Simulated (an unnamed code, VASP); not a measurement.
Two plane-wave programs on HgTe

Contents of INCAR:

```
PREC     = Accurate       # precision mode
ENCUT    = 600            # plane-wave cutoff, eV
EDIFF    = 1E-6           # SCF threshold, eV
ISMEAR   = 0              # smearing method
SIGMA    = 0.02           # smearing width, eV
LREAL    = F              # projectors in reciprocal space
LASPH    = T              # aspherical terms in the spheres
NELM     = 100            # most SCF steps
ALGO     = Normal         # electronic algorithm
ISIF     = 3              # what is computed and relaxed
LWAVE    = F              # write WAVECAR
LCHARG   = F              # write CHGCAR
GGA      = PS             # functional
IBRION   = 2              # ionic algorithm
NSW      = 100            # ionic steps
EDIFFG   = -0.005         # ionic threshold
LUSENCCL = F
```

The input KPOINTS:

```
Automatic mesh
0
Gamma
  12 12 4
```

File POSCAR:

```
HgTe
1.0
    4.5129127516      0.0000000000      0.0000000000
   -2.2564563758      3.9082970879      0.0000000000
    0.0000000000      0.0000000000     10.1563178308
Hg Te
3 3
Direct
    0.3556896551      0.3556896551      0.0000000000
    0.0000000000      0.6443103449      0.6666666667
    0.6443103449      0.0000000000      0.3333333333
    0.4587185872      0.4587185872      0.5000000000
    0.0000000000      0.5412814128      0.1666666667
    0.5412814128      0.0000000000      0.8333333333
```

Input for the unnamed code:

```yaml
crystal:
  lattice:
    - [4.512912741, 0.0, 0.0]
    - [-2.2564563705, 3.9082970788, 0.0]
    - [0.0, 0.0, 10.1563178717]
  atoms:
    - { symbol: Hg, position: [0.3556896463, 0.3556896463, 0.0] }
    - { symbol: Hg, position: [0.0, 0.6443103537, 0.6666666667] }
    - { symbol: Hg, position: [0.6443103537, 0.0, 0.3333333333] }
    - { symbol: Te, position: [0.4587185877, 0.4587185877, 0.5] }
    - { symbol: Te, position: [0.0, 0.5412814123, 0.1666666667] }
    - { symbol: Te, position: [0.5412814123, 0.0, 0.8333333333] }
basis:
  ecutwfc: 420
kpoints:
  mp_grid: { grid: [12, 12, 4] }
hamiltonian:
  xc: pbesol
scf:
  occupations: { method: gaussian, width: 0.02 }
output:
  forces: true
  stress: true
  eigenvalues: true
relax:
  adjacent_minimum: "off"
  f_tol: 0.005
  max_steps: 80
  cell: { stress_tol: 0.05 }
```

Alike in both runs: task relaxation of cell and atoms; functional PBEsol; k mesh 12 × 12 × 4; occupations gaussian, width 0.02 eV; no spin polarisation.

|  | VASP | unnamed code |
| --- | --- | --- |
| version | VASP 6.6.1 | unnamed code |
| potentials or method | VASP PAW PBE potentials, release 64 (Hg, Te), cutoff 600 eV | scalar-relativistic, plane waves, PAW |
| valence electrons in the cell | 54 | 108 |

|  | VASP | unnamed code | unnamed code less VASP |
| --- | --- | --- | --- |
| gap on the k mesh at the Fermi level, each at its own relaxed structure (eV) | 0.32 | 0.35 | +0.034 |
| relaxed volume (Å³/atom) | 29.92 | 29.86 | -0.065 |
| relaxed length of the cell vector where the two differ most (Å) | 4.516 | 4.513 | -0.0035 |

VASP's potentials were made for PBE, not for PBEsol. VASP's potentials hold 54 valence electrons a cell and the unnamed code's 108, so a difference there can come from the potentials and not from the codes.

Spin-orbit coupling is off throughout.

How long it took:

|  | unnamed code | VASP |
| --- | --- | --- |
| wall time | 171 s | not given |
| run on | 1 thread | 1 MPI rank |
| processor | Arm Neoverse V1 | AMD EPYC 7R13 (Zen 3) |
| GPUs | none | 1 NVIDIA H100 GPU |
| launch command | `dft run input.yaml --threads 1 --pin off --max-ram 2560MiB --backend cpu --events-out ev --progress --plain --runs-dir out` | `mpirun -np 1 vasp_std > vasp.out` |

Each run was timed once on a host shared with other jobs, which can slow it. The unnamed code's time covers its whole relaxation, of 2 steps. The unnamed code was a development build.
